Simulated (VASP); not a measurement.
# Al16HNO23 (a cell with a defect) (N_O-H) in VASP: further runs

Runs on Al16HNO23 (a cell with a defect) (N_O-H). Level: PBE. Tasks: single point.

Everything below comes from runs of VASP 6.6.1. Logs are shortened: lines on timing, memory, paths and dates and some standing lists are left out, and cuts for length are marked.

## Step 1: The cell of the first run

The cell holds a defect, 41 atoms: a = 5.181 Å, b = 10.361 Å, c = 10.361 Å, α = 55.29°, β = 55.29°, γ = 55.29°.

## Step 2: Single point, PBE

File INCAR:

```
SYSTEM = Al16HNO23
  PREC = Accurate
  ENCUT = 520
  EDIFF = 1E-6
  ISMEAR = 0
  SIGMA = 0.01
  LREAL = Auto
  LASPH = .True.
  NELM = 100
  ALGO = Normal
  ISIF = 2
  LWAVE = .False.
  LCHARG = .True.
  GGA = PE
  LELF = .True.
  LVHAR = .True.
  NBANDS = 122
```

File KPOINTS:

```
Automatic mesh
0
Gamma
  1 1 1
  0.25 0.25 0.25
```

File POSCAR:

```
Al16HNO23
1.0
    2.4039417600      1.3879164200      4.3742070900
   -4.8078835200      2.7758328500      8.7484141900
    0.0000000000     -5.5516656900      8.7484141900
Al O N H
16 23 1 1
Direct
    0.6459662444      0.3274808233      0.3251681932
    0.8589478029      0.4283788489      0.4238213500
    0.1497671668      0.0767680286      0.0749786657
    0.3497289165      0.1791464198      0.1779631994
    0.6607510232      0.3249316660      0.8314708371
    0.8519280105      0.4317066758      0.9293337125
    0.1448489815      0.0751855105      0.5755346563
    0.3512509744      0.1762554260      0.6751622168
    0.6427347120      0.8267127099      0.3256834638
    0.8463158691      0.9321654324      0.4252877168
    0.1458107711      0.5782301672      0.0752724792
    0.3496124544      0.6803724894      0.1762166659
    0.6449630895      0.8279827465      0.8252481009
    0.8516728115      0.9287420477      0.9271066871
    0.1400508668      0.5852091827      0.5677363304
    0.3460098979      0.6737288217      0.6810436023
    0.4415945115      0.0309051367      0.3759168531
    0.9425270179      0.1289486369      0.2783397784
    0.0557787788      0.3783683841      0.2232195382
    0.7510647149      0.2248414963      0.0309662307
    0.2540952153      0.2778522298      0.4718431142
    0.5550447773      0.4754983605      0.1268304517
    0.4432427276      0.0320911660      0.8751386953
    0.9458689444      0.1261126827      0.7808308141
    0.0611563018      0.3773374069      0.7234441824
    0.7498556512      0.2219968040      0.5282817040
    0.2516230930      0.2815217469      0.9743547151
    0.4389987850      0.5316368651      0.3737340609
    0.9412525323      0.6291945722      0.2775216549
    0.0529592956      0.8788934284      0.2229088558
    0.7480947235      0.7258157209      0.0290351468
    0.2413890472      0.7838664838      0.4713681019
    0.5546622432      0.9753265056      0.1258917510
    0.4440823635      0.5312201519      0.8792421283
    0.9353900315      0.6303486852      0.7802087960
    0.0546786183      0.8766972862      0.7234703869
    0.7411847600      0.7243688645      0.5288660374
    0.2479296380      0.7818546328      0.9735695561
    0.5538137316      0.9734470854      0.6262227787
    0.5571545697      0.4666153528      0.6291242927
    0.4496143346      0.3793973181      0.6870374977
```

Potentials or basis: VASP PAW PBE potentials, release 64 (Al, O, N, H).

Started as:

```sh
> cat potpaw_PBE.64/Al/POTCAR potpaw_PBE.64/O/POTCAR potpaw_PBE.64/N/POTCAR potpaw_PBE.64/H/POTCAR > POTCAR
> mpirun -np 1 vasp_std > vasp.out
```

OUTCAR:

```text
SYSTEM = Al16HNO23
   PREC = Accurate
   ENCUT = 520
   EDIFF = 1E-6
   ISMEAR = 0
   LREAL = Auto
   LASPH = .True.
   NELM = 100
   ISIF = 2
   GGA = PE

 ion  position               nearest neighbor table
   1  0.646  0.327  0.325-  21 1.87  22 1.87  18 1.88  28 1.97  26 1.98  19 2.00   2 2.68   8 2.81
                             4 2.82  12 2.83   2 3.22   6 3.23  10 3.24
   2  0.859  0.428  0.424-  29 1.87  21 1.87  40 1.90  19 1.96  26 2.03  28 2.04   1 2.68  11 2.79
                             7 2.83  15 2.88   1 3.22   9 3.25   5 3.35
   3  0.150  0.077  0.075-  20 1.87  23 1.88  30 1.88  33 1.98  18 1.99  27 2.00   4 2.67  10 2.81
                            14 2.81   6 2.84  12 3.24   4 3.27   8 3.28
   4  0.350  0.179  0.178-  17 1.87  19 1.87  20 1.89  27 1.97  18 1.98  33 1.99   3 2.67   5 2.79
                             1 2.82   9 2.82   7 3.24  11 3.26   3 3.27
   5  0.661  0.325  0.831-  24 1.89  27 1.91  20 1.92  40 1.93  25 1.95  34 1.98  41 1.99   6 2.63
                             8 2.79   4 2.79  16 2.81  14 3.27   6 3.31   2 3.35
   6  0.852  0.432  0.929-  22 1.85  35 1.86  27 1.88  34 1.99  20 2.01  25 2.02   5 2.63  11 2.82
                             3 2.84  15 2.89   1 3.23  13 3.23   5 3.31
   7  0.145  0.075  0.576-  36 1.87  26 1.87  17 1.87  39 1.99  21 1.99  24 2.01   8 2.66  10 2.81
                            14 2.81   2 2.83   4 3.24   8 3.25  16 3.28
   8  0.351  0.176  0.675-  26 1.88  23 1.88  25 1.90  24 1.96  39 1.97  21 1.97   7 2.66   5 2.79
                            13 2.79   1 2.81   7 3.25   3 3.28  15 3.34
   9  0.643  0.827  0.326-  29 1.87  33 1.87  32 1.87  37 1.97  17 1.99  30 2.00  10 2.68   4 2.82
                            12 2.83  16 2.85   2 3.25  10 3.25  14 3.25
  10  0.846  0.932  0.425-  32 1.86  18 1.87  39 1.87  17 1.97  30 1.98  37 2.03   9 2.68  15 2.78
                             7 2.81   3 2.81   1 3.24   9 3.25  13 3.27
  11  0.146  0.578  0.075-  34 1.86  31 1.87  19 1.88  29 1.97  38 1.99  22 2.00  12 2.67   2 2.79
                            14 2.81   6 2.82  16 3.24  12 3.26   4 3.26
  12  0.350  0.680  0.176-  28 1.86  31 1.87  30 1.87  38 1.98  22 1.99  29 1.99  11 2.67  13 2.81
                             1 2.83   9 2.83  15 3.20   3 3.24  11 3.26
  13  0.645  0.828  0.825-  35 1.86  38 1.87  39 1.87  36 1.98  23 1.99  31 1.99  14 2.68   8 2.79
                            12 2.81  16 2.81   6 3.23  14 3.24  10 3.27
  14  0.852  0.929  0.927-  24 1.87  38 1.87  33 1.88  31 1.98  36 1.99  23 1.99  13 2.68  11 2.81
                             3 2.81   7 2.81  13 3.24   9 3.25   5 3.27
  15  0.140  0.585  0.568-  37 1.85  28 1.87  25 1.92  32 1.95  41 2.00  35 2.03  40 2.06  16 2.67
                            10 2.78   2 2.88   6 2.89  12 3.20  16 3.25   8 3.34
  16  0.346  0.674  0.681-  34 1.88  37 1.89  36 1.89  35 1.96  40 2.02  32 2.03  15 2.67  13 2.81
                             5 2.81   9 2.85  11 3.24  15 3.25   7 3.28
  17  0.442  0.031  0.376-   4 1.87   7 1.87  10 1.97   9 1.99
  18  0.943  0.129  0.278-  10 1.87   1 1.88   4 1.98   3 1.99
  19  0.056  0.378  0.223-   4 1.87  11 1.88   2 1.96   1 2.00
  20  0.751  0.225  0.031-   3 1.87   4 1.89   5 1.92   6 2.01
  21  0.254  0.278  0.472-   1 1.87   2 1.87   8 1.97   7 1.99
  22  0.555  0.475  0.127-   6 1.85   1 1.87  12 1.99  11 2.00
[... 15 lines left out ...]
  38  0.248  0.782  0.974-  14 1.87  13 1.87  12 1.98  11 1.99
[... 217 lines left out ...]
  volume/ion in A,a.u.               =       8.54        57.65
  Fermi-wavevector in a.u.,A,eV,Ry     =   1.339808  2.531870 24.423628  1.795086
  Thomas-Fermi vector in A             =   2.468171
   LORBIT       =      0    0 simple, 1 ext, 2 COOP (PROOUT), +10 PAW based schemes
   GGA     = PE    functional components
   LHFCALC =     F    Hartree Fock is set to
   AEXX    =    0.0000 exact exchange contribution
   IVDW    =     0    specifies the selected vdW correction
   LEPSILON=     F    determine dielectric tensor
   LRPA    =     F    only Hartree local field effects (RPA)
 non-spin polarized calculation
 Gauss-broadening in eV      SIGMA  =   0.01
  energy-cutoff  :      520.00
  volume of cell :      350.27
 maximum number of plane-waves:      9444
 NGX is ok and might be reduce to    40
   NGX = 19   NGY = 39   NGZ = 39

 number of electron     192.0000000 magnetization

 Free energy of the ion-electron system (eV)
  ---------------------------------------------------
  ext. energy  EPLUGINS =         0.00000000
  ---------------------------------------------------
  free energy    TOTEN  =      -302.10895451 eV

  energy without entropy =     -302.10895451  energy(sigma->0) =     -302.10895451

 E-fermi :   6.2198     XC(G=0): -11.5753

 val. band max:        6.1612510822   @ k =   0.2500   0.2500   0.2500
 cond. band min:      12.6114136957   @ k =   0.2500   0.2500   0.2500
 fundamental gap:      6.4501626135
 Fermi energy:         6.2198350948

 k-point     1 :       0.2500    0.2500    0.2500
  band No.  band energies     occupation
      1     -12.9646      2.00000
      2     -12.0060      2.00000
      3     -11.9637      2.00000
      4     -11.9494      2.00000
      5     -11.9119      2.00000
      6     -11.8343      2.00000
[... 100 lines left out ...]
    107      15.6633      0.00000
    108      15.8157      0.00000
 [bands above 108 left out]

------------------------ aborting loop because EDIFF is reached ----------------------------------------

  FORCE on cell =-STRESS in cart. coord.  units (eV):
  Direction    XX          YY          ZZ          XY          YZ          ZX
  --------------------------------------------------------------------------------------
  -------------------------------------------------------------------------------------
  Total        4.8806957      4.0510066      5.9975965     -0.1865170     -2.1325555      1.5050780
  in kB       22.3251545     18.5300117     27.4340539     -0.8531612     -9.7546814      6.8844895
  external PRESSURE =      22.7630733 kB  Pullay stress =       0.0000000 kB

 VOLUME and BASIS-vectors are now :
 -----------------------------------------------------------------------------
  energy-cutoff  :      520.00
  volume of cell :      350.27
      direct lattice vectors                 reciprocal lattice vectors
     2.403941760  1.387916420  4.374207090     0.207991728  0.120084080  0.076204287
    -4.807883520  2.775832850  8.748414190    -0.103995864  0.060042040  0.038102144
     0.000000000 -5.551665690  8.748414190    -0.000000000 -0.120084080  0.038102144

 POSITION                                       TOTAL-FORCE (eV/Angst)
 -----------------------------------------------------------------------------------
     -0.02162      0.00035      8.53523        -0.000134     -0.000545     -0.008984
      0.00526      0.02834     11.21262        -0.003810     -0.007063      0.015254
     -0.00906      0.00470      1.98266        -0.001214     -0.000743     -0.007773
     -0.02059     -0.00532      4.65393         0.002999      0.001284      0.010470
      0.02617     -2.79702     13.00695        -0.005618      0.006152     -0.015398
     -0.02761     -2.77860     15.63345        -0.000734      0.001017      0.007585
[... 33 lines left out ...]
     -0.90407     -1.42416     12.02309        -0.003786      0.014216      0.016392
     -0.74325     -2.13703     11.29632         0.008481     -0.025216     -0.020249
 -----------------------------------------------------------------------------------
    total drift:                               -0.005667      0.003882      0.022760

  FREE ENERGIE OF THE ION-ELECTRON SYSTEM (eV)
  ---------------------------------------------------
  free  energy   TOTEN  =      -302.1089545100 eV

  energy  without entropy=     -302.1089545100  energy(sigma->0) =     -302.10895451
```

OSZICAR:

```text
N       E                     dE             d eps       ncg     rms          rms(c)
DAV:   1     0.103965688335E+04    0.10397E+04   -0.10201E+05   244   0.150E+03
DAV:   2    -0.266414610717E+03   -0.13061E+04   -0.12601E+04   302   0.324E+02
DAV:   3    -0.333949181959E+03   -0.67535E+02   -0.67258E+02   288   0.789E+01
DAV:   4    -0.334701990735E+03   -0.75281E+00   -0.75103E+00   288   0.912E+00
DAV:   5    -0.334714568565E+03   -0.12578E-01   -0.12568E-01   280   0.113E+00    0.351E+01
DAV:   6    -0.301913526801E+03    0.32801E+02   -0.14106E+02   280   0.325E+01    0.121E+01
DAV:   7    -0.302029810466E+03   -0.11628E+00   -0.35020E+00   288   0.541E+00    0.679E+00
DAV:   8    -0.302075083682E+03   -0.45273E-01   -0.27298E-01   288   0.219E+00    0.199E+00
DAV:   9    -0.302105034432E+03   -0.29951E-01   -0.74687E-02   288   0.997E-01    0.550E-01
DAV:  10    -0.302109007952E+03   -0.39735E-02   -0.13793E-02   288   0.416E-01    0.260E-01
DAV:  11    -0.302108747206E+03    0.26075E-03   -0.36769E-03   288   0.247E-01    0.120E-01
DAV:  12    -0.302108957731E+03   -0.21052E-03   -0.83537E-04   296   0.920E-02    0.246E-02
DAV:  13    -0.302108953846E+03    0.38853E-05   -0.55295E-05   280   0.306E-02    0.125E-02
DAV:  14    -0.302108954986E+03   -0.11398E-05   -0.31412E-05   280   0.190E-02    0.727E-03
DAV:  15    -0.302108954510E+03    0.47571E-06   -0.24748E-06   208   0.804E-03
   1 F= -.30210895E+03 E0= -.30210895E+03  d E =-.701556E-17
```

stdout:

```text
POSCAR found type information on POSCAR AlO N H
 POSCAR found :  4 types and      41 ions
 scaLAPACK will be used
 LDA part: xc-table for (Slater+PW92), standard interpolation
 POSCAR, INCAR and KPOINTS ok, starting setup
 FFT: planning ... GRIDC
 FFT: planning ... GRID_SOFT
 FFT: planning ... GRID
 WAVECAR not read
 entering main loop
```

Wall time 2.5 min (1 thread of AMD EPYC 7R43 (Zen 3), shared host); peak memory 0.51 GiB.

Results:

* Free energy: -302.1090 eV
* Pressure: 2.3 GPa
* Largest force: 0.033 eV/Å
* Band gap on the k mesh: 6.45 eV

Forces in eV/Å, atoms in the order of the input:
```
Al   0.000 -0.001 -0.009
Al  -0.004 -0.007  0.015
Al  -0.001 -0.001 -0.008
Al   0.003  0.001  0.010
Al  -0.006  0.006 -0.015
Al  -0.001  0.001  0.008
Al   0.000  0.001 -0.010
Al   0.001  0.000  0.011
Al   0.000 -0.002 -0.010
Al  -0.001  0.001  0.006
Al   0.001  0.000 -0.007
Al   0.001  0.002  0.007
Al   0.001  0.001 -0.009
Al   0.004  0.001  0.008
Al  -0.003 -0.001 -0.003
Al   0.011  0.005  0.000
O   -0.002 -0.002  0.001
O   -0.003 -0.003  0.004
O    0.000  0.003  0.001
O    0.004 -0.004  0.000
O   -0.003  0.004 -0.001
O    0.001  0.000  0.001
O   -0.001 -0.003  0.001
O   -0.005 -0.001  0.001
O    0.004  0.007  0.005
O    0.000 -0.001  0.001
O   -0.002  0.007 -0.002
O    0.000 -0.001  0.000
O   -0.003 -0.003  0.001
O    0.003  0.003  0.000
O    0.000 -0.002  0.001
O   -0.001  0.003 -0.001
O    0.002  0.001 -0.001
O   -0.005 -0.004 -0.003
O    0.001 -0.003  0.000
O    0.001  0.001  0.000
O   -0.001 -0.003 -0.003
O   -0.003  0.002  0.000
O    0.001  0.000  0.001
N   -0.004  0.014  0.016
H    0.008 -0.025 -0.020
```

Caveat: the k points lie up to 1.58 Å⁻¹ apart.

## Step 3: Single point, PBE

File INCAR:

```
SYSTEM = Al16HNO23
  PREC = Accurate
  ENCUT = 520
  EDIFF = 1E-6
  ISMEAR = 0
  SIGMA = 0.01
  LREAL = Auto
  LASPH = .TRUE.
  NELM = 80
  ALGO = Normal
  ISIF = 2
  LWAVE = .FALSE.
  LCHARG = .FALSE.
  GGA = PE
  NBANDS = 122
```

KPOINTS is that of step 2.

POSCAR: that of step 2 with these lines changed.

```diff
@@ -2,5 +2,5 @@
 1.0
-    2.4039417600      1.3879164200      4.3742070900
-   -4.8078835200      2.7758328500      8.7484141900
-    0.0000000000     -5.5516656900      8.7484141900
+    2.4039417622      1.3879164235      4.3742070937
+   -4.8078835245      2.7758328471      8.7484141875
+    0.0000000000     -5.5516656942      8.7484141875
 Al O N H
```

Potentials or basis: VASP PAW PBE potentials, release 64 (Al, O, N, H).

Started as:

```sh
> cat potpaw_PBE.64/Al/POTCAR potpaw_PBE.64/O/POTCAR potpaw_PBE.64/N/POTCAR potpaw_PBE.64/H/POTCAR > POTCAR
> mpirun -np 1 vasp_std > vasp.out
```

It took 2.2 min on 1 thread of AMD EPYC 7R43 (Zen 3), shared host; peak memory 0.52 GiB.

Results (log left out):

| Item | Value |
| --- | --- |
| Free energy | -302.1090 eV |
| Pressure | 2.3 GPa |
| Largest force | 0.033 eV/Å |
| Band gap on the k mesh | 6.45 eV |

Forces on the atoms (eV/Å):
```
Al   0.000 -0.001 -0.009
Al  -0.004 -0.007  0.015
Al  -0.001 -0.001 -0.008
Al   0.003  0.001  0.010
Al  -0.006  0.006 -0.015
Al  -0.001  0.001  0.008
Al   0.000  0.001 -0.010
Al   0.001  0.000  0.011
Al   0.000 -0.002 -0.010
Al  -0.001  0.001  0.006
Al   0.001  0.000 -0.007
Al   0.001  0.002  0.007
Al   0.001  0.001 -0.009
Al   0.004  0.001  0.008
Al  -0.003 -0.001 -0.003
Al   0.011  0.005  0.000
O   -0.002 -0.002  0.001
O   -0.003 -0.003  0.004
O    0.000  0.003  0.001
O    0.004 -0.004  0.000
O   -0.003  0.004 -0.001
O    0.001  0.000  0.001
O   -0.001 -0.003  0.001
O   -0.005 -0.001  0.001
O    0.004  0.007  0.005
O    0.000 -0.001  0.001
O   -0.002  0.007 -0.002
O    0.000 -0.001  0.000
O   -0.003 -0.003  0.001
O    0.003  0.003  0.000
O    0.000 -0.002  0.001
O   -0.001  0.003 -0.001
O    0.002  0.001 -0.001
O   -0.005 -0.004 -0.003
O    0.001 -0.003  0.000
O    0.001  0.001  0.000
O   -0.001 -0.003 -0.003
O   -0.003  0.002  0.000
O    0.001  0.000  0.001
N   -0.004  0.014  0.016
H    0.008 -0.025 -0.020
```

Stress tensor (GPa, compression positive):
```
 2.23 -0.09  0.69
-0.09  1.85 -0.98
 0.69 -0.98  2.74
```

Levels at points of the mesh, in eV from the valence-band top:
```
           k point  band 94  band 95  band 96  band 97  band 98  band 99
(0.25, 0.25, 0.25)    -0.50    -0.31     0.00     6.45     8.49     8.74
```

Caveat: the k points lie up to 1.58 Å⁻¹ apart.

## Step 4: Single point, PBE, collinear spin, ferromagnetic start

File INCAR:

```
SYSTEM = Al16HNO23
PREC = Accurate
ENCUT = 520
EDIFF = 1E-6
ISMEAR = 0
SIGMA = 0.01
LREAL = Auto
LASPH = .True.
NELM = 150
ALGO = Normal
ISIF = 2
LWAVE = .False.
LCHARG = .False.
ISPIN = 2
MAGMOM = 0.01 0.01 0.01 0.01 0.01 0.01 0.01 0.01 0.01 0.01 0.01 0.01 0.01 0.01 0.01 0.01 0.02 0.01 0.02 0.02 0.01 0.01 0.02 0.02 0.02 0.01 0.01 0.01 0.01 0.02 0.01 0.01 0.02 0.01 0.01 0.02 0.01 0.01 0.01 0.01 0
LORBIT = 11
NUPDOWN = 1.0
GGA = PE
NBANDS = 126
NELECT = 193.0
```

KPOINTS is that of step 3.

File POSCAR:

```
Al16HNO23
1.0
    2.4039417600      1.3879164200      4.3742070900
   -4.8078835200      2.7758328500      8.7484141900
    0.0000000000     -5.5516656900      8.7484141900
Al O N H
16 23 1 1
Direct
    0.6456059594      0.3274589435      0.3249057256
    0.8591721587      0.4285223034      0.4236318428
    0.1496379292      0.0766127395      0.0748745539
    0.3501115021      0.1793019950      0.1781281994
    0.6607847765      0.3251261876      0.8314216535
    0.8525071434      0.4318962162      0.9296128772
    0.1446133964      0.0751338529      0.5754317506
    0.3518326601      0.1764860798      0.6752869374
    0.6421586347      0.8265814082      0.3256806849
    0.8464776975      0.9320305581      0.4254332036
    0.1453394847      0.5782018280      0.0749136140
    0.3496005012      0.6805115669      0.1765395021
    0.6448453832      0.8280052975      0.8252234071
    0.8516539008      0.9292742021      0.9270838997
    0.1394244389      0.5848015910      0.5678919546
    0.3458016843      0.6738957451      0.6811552338
    0.4416221281      0.0306608958      0.3761045845
    0.9424882416      0.1288983700      0.2782653653
    0.0551387115      0.3785937680      0.2231314744
    0.7513138175      0.2253398770      0.0307844638
    0.2536769234      0.2780332376      0.4719406889
    0.5538427207      0.4759699217      0.1269126694
    0.4437063245      0.0317627481      0.8752132646
    0.9460875435      0.1265692077      0.7805983563
    0.0591387928      0.3781618356      0.7229419330
    0.7502222451      0.2224807896      0.5275607090
    0.2523023672      0.2816536099      0.9742355618
    0.4398426317      0.5315079578      0.3738509121
    0.9417246644      0.6290167768      0.2776523815
    0.0523630463      0.8788122334      0.2232146694
    0.7478484688      0.7259651791      0.0289220166
    0.2412684865      0.7832567356      0.4719298106
    0.5543168804      0.9754811790      0.1259682038
    0.4446173299      0.5312366971      0.8788933262
    0.9359896568      0.6304170377      0.7799429662
    0.0545315277      0.8767127864      0.7236906378
    0.7405671326      0.7242160684      0.5289867873
    0.2479625530      0.7816041314      0.9735531238
    0.5538025625      0.9735832627      0.6262176884
    0.5567289641      0.4662204933      0.6291816815
    0.4527450279      0.3771586850      0.6874866838
```

Started as:

```sh
> cat potpaw_PBE.64/Al/POTCAR potpaw_PBE.64/O/POTCAR potpaw_PBE.64/N/POTCAR potpaw_PBE.64/H/POTCAR > POTCAR
> mpirun -np 1 vasp_std > vasp.out
```

Wall time 4.7 min (1 thread of AMD EPYC 7R43 (Zen 3), shared host); peak memory 0.72 GiB.

The run converged. Its results:

```
Free energy                                           : -289.5488 eV
Largest force                                         : 0.033 eV/Å
Net moment                                            : 1.00 μB per cell
Valence electrons inside the program's atomic spheres : Al 0.71, 0.73, 0.72; O 5.19, 5.18, 5.17; N 3.97; H 0.73
```

Forces in eV/Å, atoms in the order of the input:
```
Al   0.001  0.000 -0.007
Al  -0.004 -0.011  0.013
Al  -0.004  0.002 -0.004
Al   0.001  0.003  0.007
Al  -0.009  0.010 -0.012
Al  -0.003  0.003  0.005
Al  -0.001  0.000 -0.008
Al  -0.001 -0.001  0.003
Al   0.001 -0.001 -0.009
Al  -0.001  0.000  0.004
Al   0.001  0.001 -0.006
Al   0.005  0.003  0.006
Al   0.004 -0.001 -0.009
Al   0.005  0.000  0.006
Al   0.010 -0.007  0.005
Al   0.020 -0.001 -0.008
O   -0.001 -0.003  0.003
O   -0.002 -0.005  0.002
O    0.002  0.002  0.002
O    0.005 -0.004  0.002
O   -0.001  0.005 -0.003
O    0.003 -0.002  0.001
O   -0.002 -0.001  0.001
O   -0.001 -0.004 -0.002
O   -0.001  0.004  0.002
O    0.001  0.000  0.004
O    0.002  0.006 -0.002
O   -0.002 -0.001 -0.003
O   -0.004 -0.002  0.004
O    0.000 -0.001  0.001
O   -0.001 -0.002  0.001
O   -0.007  0.006 -0.001
O    0.002 -0.001  0.001
O   -0.006 -0.005  0.002
O   -0.004 -0.001  0.002
O    0.000  0.002  0.003
O   -0.003  0.001 -0.003
O   -0.002  0.000  0.001
O    0.002  0.002 -0.001
N   -0.011  0.024  0.020
H    0.005 -0.022 -0.023
```

Caveat: the k points lie up to 1.58 Å⁻¹ apart; the cell carries a net charge on a neutralising background, which shifts energy and pressure; the cell is charged against a uniform background, so pressure and absolute levels hang on convention; the total moment is fixed, so each spin has its own Fermi level.
